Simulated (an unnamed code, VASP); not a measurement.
Two plane-wave programs on SiO2

```
Si O
1.0
    -0.00114    0.00021    4.76793
     6.08055   -0.06706   -0.00169
    -0.06670    6.08033   -0.00050
Si O
4 8
Direct
  0.74765 0.34679 0.00780
  0.24788 0.65330 0.99237
  0.00221 0.00778 0.34654
  0.50226 0.99221 0.65323
  0.49532 0.50469 0.09955
  0.99536 0.49537 0.90064
  0.87475 0.21265 0.21266
  0.62494 0.17978 0.82023
  0.12479 0.82019 0.17970
  0.37514 0.78734 0.78743
  0.75483 0.90067 0.49542
  0.25487 0.09923 0.50442
```

Change from the starting cell: cell x1, atoms moved at random (sigma 0.05 Å) and cell strained at random (1.5 %), then relaxed without symmetry.

Alike in both runs: functional PBE; k mesh 4 × 2 × 2; occupations gaussian, width 0.1 eV; no spin polarisation.

The unnamed code relaxed the structure, and its values are those at the end. VASP's run is a single point on that final structure, the one shown.

```csv
,VASP,unnamed code
version,VASP 6.6.1,unnamed code
potentials or method,"VASP PAW PBE potentials, release 64 (Si, O), cutoff 520 eV","scalar-relativistic, plane waves, PAW"
valence electrons in the cell,64,64
```

The unnamed code gave:

| Quantity | Value |
| --- | --- |
| gap on the k mesh at the Fermi level (eV) | 5.53 |
| least direct gap on the mesh (eV) | 5.53 |
| pressure (GPa) | 0.0 |
| rms of the force components (eV/Å) | 0.009 |

Problem. Estimate VASP's values.

Solution. gap on the k mesh at the Fermi level (eV): 5.53; least direct gap on the mesh (eV): 5.53; pressure (GPa): 0.1; rms of the force components (eV/Å): 0.008.

The functional is the same, so the differences come from potentials, cutoffs and numerics.

The k mesh is coarse, so the values compare programs but aren't converged.

Time and hardware:

|  | unnamed code | VASP |
| --- | --- | --- |
| wall time | 106 s | not given |
| run on | 1 thread | 1 core |
| processor | Arm Neoverse V1 | Intel Xeon 6975P-C (Granite Rapids) |
| launch command | `dft run input.yaml --threads 1 --pin off --max-ram 2560MiB --backend cpu --events-out ev --progress --plain --runs-dir out` | `mpirun -np 1 vasp_std > vasp.out` |

Each run was timed once on a shared host, so it is rough. The unnamed code's time covers its whole relaxation, of 12 steps. The unnamed code was a development build.
